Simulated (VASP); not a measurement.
# Cr (I4/mmm) in VASP: a series of runs

The runs below take Cr through single point, with PBEsol.

Program: VASP 6.6.1. These are calculated values, not measurements. Logs are shortened: lines on timing, memory, paths and dates and some standing lists are left out, and cuts for length are marked.

### 1 The cell of the first run

It takes space group I4/mmm (No. 139, tetragonal). The conventional cell has a = 2.702 Å, b = 2.702 Å, c = 2.889 Å, α = 90.00°, β = 90.00°, γ = 90.00°. Cr (site symmetry 4/mmm) has 14 Cr at 2.40 to 2.89 Å within 3.2 Å.

### 2 Single point, PBEsol (biaxial strain in the a-b plane: -4.0 %, then relaxed in part)

File INCAR:

```
SYSTEM = Cr
  ALGO = Normal
  EDIFF = 1E-6
  ENCUT = 520
  GGA = PS
  ISIF = 2
  ISMEAR = 0
  LASPH = .TRUE.
  LCHARG = .FALSE.
  LREAL = .FALSE.
  LWAVE = .FALSE.
  NBANDS = 19
  NELM = 100
  PREC = Accurate
  SIGMA = 0.1
```

File KPOINTS:

```
k-points
0
G
  14 14 14
  0 0 0
```

File POSCAR:

```
Cr
1.0
    2.7017171775      0.0000000000      0.0000000000
    0.0000000000      2.7017171775      0.0000000000
    0.0000000000      0.0000000000      2.8893827255
Cr
2
Direct
    0.0000000000      0.0000000000      0.0000000000
    0.5000000000      0.5000000000      0.5000000000
```

Potentials or basis: VASP PAW PBE potentials, release 64 (Cr_pv).

Command:

```sh
$ cat potpaw_PBE.64/Cr_pv/POTCAR > POTCAR
$ mpirun -np 1 vasp_std > vasp.out
```

OUTCAR:

```text
SYSTEM = Cr
   EDIFF = 1E-6
   ENCUT = 520
   GGA = PS
   ISIF = 2
   ISMEAR = 0
   LASPH = .TRUE.
   LREAL = .FALSE.
   NELM = 100
   PREC = Accurate

 ion  position               nearest neighbor table
   1  0.000  0.000  0.000-   2 2.40   2 2.40   2 2.40   2 2.40   2 2.40   2 2.40   2 2.40   2 2.40

   2  0.500  0.500  0.500-   1 2.40   1 2.40   1 2.40   1 2.40   1 2.40   1 2.40   1 2.40   1 2.40

  LATTYP: Found a simple tetragonal cell.
 ALAT       =     2.7017171775
 C/A-ratio  =     1.0694615815

  Lattice vectors:

 A1 = (   2.7017171775,   0.0000000000,   0.0000000000)
 A2 = (   0.0000000000,   2.7017171775,   0.0000000000)
 A3 = (   0.0000000000,   0.0000000000,   2.8893827255)

Analysis of symmetry for initial positions (statically):
=====================================================================
 Subroutine PRICEL returns following result:

  LATTYP: Found a body centered tetragonal cell.
 ALAT       =     2.7017171775
 C/A-ratio  =     1.0694615815

  Lattice vectors:

 A1 = (  -1.3508585887,  -1.3508585888,  -1.4446913627)
 A2 = (   1.3508585887,   1.3508585888,  -1.4446913628)
 A3 = (   1.3508585887,  -1.3508585887,   1.4446913627)

   2 primitive cells build up your supercell.

 Routine SETGRP: Setting up the symmetry group for a
 simple tetragonal supercell.

 Subroutine GETGRP returns: Found 16 space group operations
 (whereof 16 operations were pure point group operations)
 out of a pool of 16 trial point group operations.

The static configuration has the point symmetry D_4h.

Analysis of symmetry for dynamics (positions and initial velocities):
=====================================================================
 Subroutine PRICEL returns following result:

  LATTYP: Found a body centered tetragonal cell.
 ALAT       =     2.7017171775
 C/A-ratio  =     1.0694615815

  Lattice vectors:

 A1 = (  -1.3508585887,  -1.3508585888,  -1.4446913627)
 A2 = (   1.3508585887,   1.3508585888,  -1.4446913628)
 A3 = (   1.3508585887,  -1.3508585887,   1.4446913627)

   2 primitive cells build up your supercell.

 Routine SETGRP: Setting up the symmetry group for a
 simple tetragonal supercell.

 Subroutine GETGRP returns: Found 16 space group operations
 (whereof 16 operations were pure point group operations)
 out of a pool of 16 trial point group operations.

The dynamic configuration has the point symmetry D_4h.

 Subroutine INISYM returns: Found 16 space group operations
 (whereof 16 operations are pure point group operations),
 and found     2 'primitive' translations

----------------------------------------------------------------------------------------

                                     Primitive cell

  volume of cell :      10.5452

  direct lattice vectors                    reciprocal lattice vectors
    -1.350858589 -1.350858589 -1.444691363     0.000000000 -0.370134968 -0.346094684
     1.350858589  1.350858589 -1.444691363     0.370134968  0.000000000 -0.346094684
     1.350858589 -1.350858589  1.444691363     0.370134968 -0.370134968  0.000000000

  length of vectors
     2.395155733  2.395155733  2.395155733     0.506736050  0.506736050  0.523449891

  position of ions in fractional coordinates (direct lattice)
     0.000000000  0.000000000  0.000000000

  ion indices of the primitive-cell ions
   primitive index   ion index
                 1           1

----------------------------------------------------------------------------------------

 KPOINTS: k-points

Automatic generation of k-mesh.
 Grid dimensions read from file:
 generate k-points for:   14   14   14

 Generating k-lattice:

  Cartesian coordinates                     Fractional coordinates (reciprocal lattice)
     0.026438212  0.000000000  0.000000000     0.071428571  0.000000000  0.000000000
     0.000000000  0.026438212  0.000000000     0.000000000  0.071428571  0.000000000
     0.000000000  0.000000000  0.024721049     0.000000000  0.000000000  0.071428571

  Length of vectors
     0.026438212  0.026438212  0.024721049

  Shift w.r.t. Gamma in fractional coordinates (k-lattice)
     0.000000000  0.000000000  0.000000000

 Subroutine IBZKPT returns following result:
 ===========================================

 Found    288 irreducible k-points:

 Following reciprocal coordinates:
            Coordinates               Weight
  0.000000  0.000000  0.000000      1.000000
  0.071429  0.000000  0.000000      4.000000
  0.142857  0.000000  0.000000      4.000000
  0.214286  0.000000  0.000000      4.000000
  0.285714  0.000000  0.000000      4.000000
  0.357143  0.000000  0.000000      4.000000
[... 16 lines left out ...]
  0.285714  0.214286  0.000000      8.000000
  0.357143  0.214286  0.000000      8.000000
 [... further k-points ...]
   k-points           NKPTS =    288   k-points in BZ     NKDIM =    288   number of bands    NBANDS=     19
   number of dos      NEDOS =    301   number of ions     NIONS =      2
   total plane-waves  NPLWV =   9600
   dimension x,y,z NGX =    20 NGY =   20 NGZ =   24
   dimension x,y,z NGXF=    40 NGYF=   40 NGZF=   48
   ions per type =               2
   NGX,Y,Z   is equivalent  to a cutoff of  12.31, 12.31, 13.81 a.u.
   NGXF,Y,Z  is equivalent  to a cutoff of  24.61, 24.61, 27.62 a.u.
 SYSTEM =  Cr
   PREC   = accura    normal or accurate (medium, high low for compatibility)
   ISTART =      0    job   : 0-new  1-cont  2-samecut
   ICHARG =      2    charge: 1-file 2-atom 10-const
   ISPIN  =      1    spin polarized calculation?
   LNONCOLLINEAR =      F non collinear calculations
   LSORBIT =      F    spin-orbit coupling
   LASPH  =      T    aspherical Exc in radial PAW
   ENCUT  =  520.0 eV  38.22 Ry    6.18 a.u.   5.02  5.02  5.37*2*pi/ulx,y,z
   NELM   =    100;   NELMIN=  2; NELMDL= -5     # of ELM steps
   EDIFF  = 0.1E-05   stopping-criterion for ELM
   LREAL  =      F    real-space projection
   EDIFFG = 0.1E-04   stopping-criterion for IOM
   NSW    =      0    number of steps for IOM
   IBRION =     -1    ionic relax: 0-MD 1-quasi-New 2-CG
   NFREE  =      0    steps in history (QN), initial steepest desc. (CG)
   ISIF   =      2    stress and relaxation
   ISYM   =      2    0-nonsym 1-usesym 2-fastsym
   POTIM  = 0.5000    time-step for ionic-motion
   TEBEG  =    0.0;   TEEND  =   0.0 temperature during run
   PSTRESS=    0.0 pullay stress
   NELECT =      24.0000    total number of electrons
   NUPDOWN=      -1.0000    fix difference up-down
   EMIN   =  10.00;   EMAX   =-10.00  energy-range for DOS
   EFERMI =   0.00;   METHOD = LEGACY
   ISMEAR =     0;   SIGMA  =   0.10  broadening in eV -4-tet -1-fermi 0-gaus
   EFERMI_NEDOS =   21; number of points for ismear=-14 and -15
   IALGO  =     38    algorithm
   IMIX   =      4    mixing-type and parameters
     AMIX     =   0.40;   BMIX     =  1.00
     AMIX_MAG =   1.60;   BMIX_MAG =  1.00
  volume/ion in A,a.u.               =      10.55        71.16
  Fermi-wavevector in a.u.,A,eV,Ry     =   1.709164  3.229851 39.745885  2.921240
  Thomas-Fermi vector in A             =   2.787698
   LORBIT       =      0    0 simple, 1 ext, 2 COOP (PROOUT), +10 PAW based schemes
   GGA     = PS    functional components
   LHFCALC =     F    Hartree Fock is set to
   AEXX    =    0.0000 exact exchange contribution
   IVDW    =     0    specifies the selected vdW correction
   LEPSILON=     F    determine dielectric tensor
   LRPA    =     F    only Hartree local field effects (RPA)
 non-spin polarized calculation
 Gauss-broadening in eV      SIGMA  =   0.10
  energy-cutoff  :      520.00
  volume of cell :       21.09
 maximum number of plane-waves:       588
   NGX = 11   NGY = 11   NGZ = 11

 number of electron      23.9999983 magnetization

 Free energy of the ion-electron system (eV)
  ---------------------------------------------------
  ext. energy  EPLUGINS =         0.00000000
  ---------------------------------------------------
  free energy    TOTEN  =       -20.34926205 eV

  energy without entropy =      -20.34350543  energy(sigma->0) =      -20.34638374

 E-fermi :  12.2186     XC(G=0): -14.3760

 val. band max:       12.2161541518   @ k =   0.4286   0.0714   0.1429
 cond. band min:      12.2281835045   @ k =   0.1429   0.0000   0.4286
 fundamental gap:      0.0120293528
 Fermi energy:        12.2185905344

 k-point     1 :       0.0000    0.0000    0.0000
  band No.  band energies     occupation
      1     -31.2075      2.00000
      2     -31.0216      2.00000
      3     -31.0216      2.00000
      4     -30.2704      2.00000
      5     -30.2483      2.00000
      6     -30.2483      2.00000
[... 11 lines left out ...]
     18      19.3394      0.00000
     19      19.3403      0.00000

 k-point     2 :       0.0714    0.0000    0.0000
  band No.  band energies     occupation
      1     -31.1949      2.00000
      2     -31.0265      2.00000
      3     -31.0110      2.00000
      4     -30.2812      2.00000
      5     -30.2734      2.00000
      6     -30.2569      2.00000
[... 11 lines left out ...]
     18      19.3393      0.00000
     19      19.3402      0.00000

 k-point     3 :       0.1429    0.0000    0.0000
  band No.  band energies     occupation
      1     -31.1580      2.00000
      2     -31.0389      2.00000
      3     -30.9799      2.00000
      4     -30.3451      2.00000
      5     -30.3132      2.00000
      6     -30.2828      2.00000
[... 11 lines left out ...]
     18      19.3391      0.00000
     19      19.3402      0.00000

 k-point     4 :       0.2143    0.0000    0.0000
  band No.  band energies     occupation
      1     -31.0988      2.00000
      2     -31.0520      2.00000
      3     -30.9301      2.00000
      4     -30.4525      2.00000
      5     -30.3653      2.00000
      6     -30.3248      2.00000
[... 11 lines left out ...]
     18      19.3382      0.00000
     19      19.3402      0.00000

 k-point     5 :       0.2857    0.0000    0.0000
  band No.  band energies     occupation
      1     -31.0566      2.00000
      2     -31.0207      2.00000
      3     -30.8647      2.00000
      4     -30.5808      2.00000
      5     -30.4354      2.00000
      6     -30.3817      2.00000
[... 11 lines left out ...]
     18      19.0990      0.00000
     19      19.3410      0.00000

 k-point     6 :       0.3571    0.0000    0.0000
  band No.  band energies     occupation
      1     -31.0430      2.00000
      2     -30.9282      2.00000
      3     -30.7875      2.00000
      4     -30.7133      2.00000
      5     -30.5207      2.00000
      6     -30.4512      2.00000
[... 11 lines left out ...]
     18      17.5963      0.00000
     19      19.3406      0.00000

 k-point     7 :       0.4286    0.0000    0.0000
  band No.  band energies     occupation
      1     -31.0033      2.00000
      2     -30.8347      2.00000
      3     -30.8266      2.00000
      4     -30.7029      2.00000
      5     -30.6175      2.00000
      6     -30.5304      2.00000
[... 11 lines left out ...]
     18      16.3564      0.00000
     19      19.3405      0.00000

 k-point     8 :       0.5000    0.0000    0.0000
  band No.  band energies     occupation
      1     -30.9336      2.00000
      2     -30.9336      2.00000
      3     -30.7212      2.00000
      4     -30.7212      2.00000
      5     -30.6157      2.00000
      6     -30.6157      2.00000
[... 256 lines left out ...]
 k-point    20 :       0.4286    0.1429    0.0000
  band No.  band energies     occupation
      1     -31.1388      2.00000
      2     -30.9899      2.00000
      3     -30.8106      2.00000
      4     -30.6221      2.00000
      5     -30.5941      2.00000
      6     -30.4359      2.00000
[... 11 lines left out ...]
     18      16.5841      0.00000
     19      19.3402      0.00000

 k-point    21 :       0.5000    0.1429    0.0000
  band No.  band energies     occupation
      1     -31.0799      2.00000
      2     -31.0799      2.00000
      3     -30.7153      2.00000
      4     -30.7153      2.00000
      5     -30.5126      2.00000
      6     -30.5126      2.00000
[... 11 lines left out ...]
     18      15.4848      0.00000
     19      19.3402      0.00000

 k-point    22 :       0.2143    0.2143    0.0000
  band No.  band energies     occupation
      1     -31.1969      2.00000
      2     -31.0102      2.00000
      3     -30.7540      2.00000
      4     -30.7398      2.00000
      5     -30.4360      2.00000
      6     -30.2718      2.00000
[... 11 lines left out ...]
     18      19.3395      0.00000
     19      19.3629      0.00000

 k-point    23 :       0.2857    0.2143    0.0000
  band No.  band energies     occupation
      1     -31.2371      2.00000
      2     -30.9471      2.00000
      3     -30.8756      2.00000
      4     -30.6756      2.00000
      5     -30.4889      2.00000
      6     -30.2892      2.00000
[... 11 lines left out ...]
     18      19.3384      0.00000
     19      19.3403      0.00000

 k-point    24 :       0.3571    0.2143    0.0000
  band No.  band energies     occupation
      1     -31.2542      2.00000
      2     -31.0043      2.00000
      3     -30.8729      2.00000
      4     -30.5958      2.00000
      5     -30.5539      2.00000
      6     -30.3259      2.00000
[... 11 lines left out ...]
     18      18.2545      0.00000
     19      19.3403      0.00000

 [... further k-points ...]
[... 5 lines left out ...]
  --------------------------------------------------------------------------------------
  -------------------------------------------------------------------------------------
  Total        3.5305605      3.5305605     -0.0505478      0.0000000      0.0000000      0.0000000
  in kB      268.2065651    268.2065651     -3.8399729      0.0000000      0.0000000      0.0000000
  external PRESSURE =     177.5243857 kB  Pullay stress =       0.0000000 kB

 VOLUME and BASIS-vectors are now :
 -----------------------------------------------------------------------------
  energy-cutoff  :      520.00
  volume of cell :       21.09
      direct lattice vectors                 reciprocal lattice vectors
     2.701717177  0.000000000  0.000000000     0.370134968  0.000000000  0.000000000
     0.000000000  2.701717177  0.000000000     0.000000000  0.370134968  0.000000000
     0.000000000  0.000000000  2.889382725     0.000000000  0.000000000  0.346094684

 POSITION                                       TOTAL-FORCE (eV/Angst)
 -----------------------------------------------------------------------------------
      0.00000      0.00000      0.00000         0.000000      0.000000     -0.000000
      1.35086      1.35086      1.44469        -0.000000     -0.000000      0.000000
 -----------------------------------------------------------------------------------
    total drift:                               -0.000000      0.000000      0.000000

  FREE ENERGIE OF THE ION-ELECTRON SYSTEM (eV)
  ---------------------------------------------------
  free  energy   TOTEN  =       -20.3492620526 eV

  energy  without entropy=      -20.3435054342  energy(sigma->0) =      -20.34638374
```

Wall time 29 s (1 thread of Intel Xeon 6975P-C (Granite Rapids), shared host); peak memory 0.2 GiB.

Results:

```
Free energy            : -20.3493 eV
Pressure               : 17.8 GPa
Band gap on the k mesh : zero (band 12 reaches 13.89 eV, above the bottom of band 13 at 11.56 eV)
```

Stress tensor (GPa, compression positive):
```
26.82  0.00  0.00
 0.00 26.82  0.00
 0.00  0.00 -0.38
```

Levels at points of the mesh, in eV from the Fermi level:
```tsv
k point	band 10	band 11	band 12	band 13	band 14	band 15
(0.00, 0.00, 0.00)	-1.23	-1.23	-0.65	0.85	1.49	2.67
(0.50, 0.00, 0.00)	-2.12	-0.85	-0.85	-0.37	-0.37	0.68
(0.50, 0.50, 0.00)	-3.30	1.67	1.67	1.80	1.80	1.85
(0.00, 0.00, 0.50)	-2.32	-0.26	-0.26	-0.26	-0.26	0.91
(0.50, 0.00, 0.50)	-2.57	0.83	0.83	1.13	1.13	1.71
(0.50, 0.50, 0.50)	-2.49	-2.49	-2.49	1.50	1.50	1.89
```

Caveat: the cell differs from its parent crystal (biaxial strain in the a-b plane: -4.0 %, then relaxed in part); the PAW data sets were made with another functional, which shifts forces and pressure a little; the run has no spin polarisation.

(Part 1 of 2 ends here.)
